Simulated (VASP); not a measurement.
BePd, 2 atoms in the cell. Symmetry: P4/mmm, No. 123, tetragonal system. The conventional cell has a = 2.926 Å, b = 2.926 Å, c = 2.700 Å, α = 90.00°, β = 90.00°, γ = 90.00°. Be (site symmetry 4/mmm) has 8 Pd at 2.47 Å and 6 Be at 2.70 to 2.93 Å within 3.3 Å. Pd (site symmetry 4/mmm) has 8 Be at 2.47 Å and 6 Pd at 2.70 to 2.93 Å within 3.3 Å.  This cell differs from its parent crystal: strain +0.040 along x and y, -0.040 along z.

- Program: VASP 6.6.1
- Task: single point
- Functional: r2SCAN
- Potentials or basis: VASP PAW PBE potentials, release 64 (Be, Pd)
- Cutoff: 520 eV
- k mesh: 16 × 16 × 16
- Occupations: gaussian, width 0.15 eV
- Spin: no spin polarisation
- Dipole correction: no
- Further INCAR settings: ALGO = Normal; EDIFF = 1e-06; NBANDS = 13

Potentials or basis: VASP PAW PBE potentials, release 64 (Be, Pd).

The run is started by

```console
$ cat potpaw_PBE.64/Be/POTCAR potpaw_PBE.64/Pd/POTCAR > POTCAR
$ cp INCAR.step1 INCAR
$ mpirun -np 1 vasp_std > vasp.out
$ cp INCAR.step2 INCAR
$ mpirun -np 1 vasp_std > vasp.out
```

Hardware: 1 thread of Intel(R) Xeon(R) Platinum 8259CL CPU @ 2.50GHz (Skylake/Cascade Lake), with other jobs on the host.

Problem. Estimate the wall time of this run.

Solution. Wall time 3.8 min on 1 thread of Intel(R) Xeon(R) Platinum 8259CL CPU @ 2.50GHz (Skylake/Cascade Lake), on a shared host, peak memory 0.25 GiB. Counts: k points 405.
